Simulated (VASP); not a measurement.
Runs of VASP 6.6.1 on BaTe. The structure is that of space group P4/mmm (No. 123), or close to it. The cells are those of the table. 

```tsv
cell	gap on the mesh (eV)	pressure (GPa)
a = 3.921, b = 3.921, c = 4.603 Å, 2 atoms	none	3.5
a = 4.603, b = 4.603, c = 4.262 Å, 2 atoms	0.82	(b)
a = 4.262, b = 4.262, c = 4.603 Å, 2 atoms	(c)	-2.2
a = 3.921, b = 3.921, c = 4.262 Å, 2 atoms	0.22	8.1
a = 4.603, b = 4.603, c = 3.921 Å, 2 atoms	0.03	(a)
```

Alike in all rows: task single point; level r2SCAN; potentials or basis VASP PAW PBE potentials, release 64 (Ba_sv, Te); no spin polarisation; k mesh 6 × 6 × 6; cutoff (eV) 520; smearing gaussian 0.05 eV.

Fill in the values left out.

(a) -2.0; (b) -3.7; (c) 0.93.

Caveats: the PAW data sets were made with another functional, which shifts forces and pressure a little; spin-orbit coupling is left out, which moves the levels of the heavy elements; semilocal functionals underestimate gaps, and a narrow one can read as zero (at least some runs); the stress differs along the axes, from -5 to 8 GPa (at least some runs); the stress differs along the axes, from -5 to -0 GPa (at least some runs); the stress differs along the axes, from -6 to -0 GPa (at least some runs); the stress differs along the axes, from 3 to 11 GPa (at least some runs).

A k mesh can miss the band edges, and the runs leave out spin-orbit coupling on Ba, Te.

A gap of «none» marks levels without a gap at the run's occupations.

Timing: 5 timed runs behind this (r2SCAN single point; inputs of 2 atoms) took 2.4 to 6.7 min of wall time each (median 4 min), on one MPI rank of virtual AMD Turin. Launch command: `mpirun -np 1 vasp_std > vasp.out`. The hosts were shared with other jobs, which can slow a run.
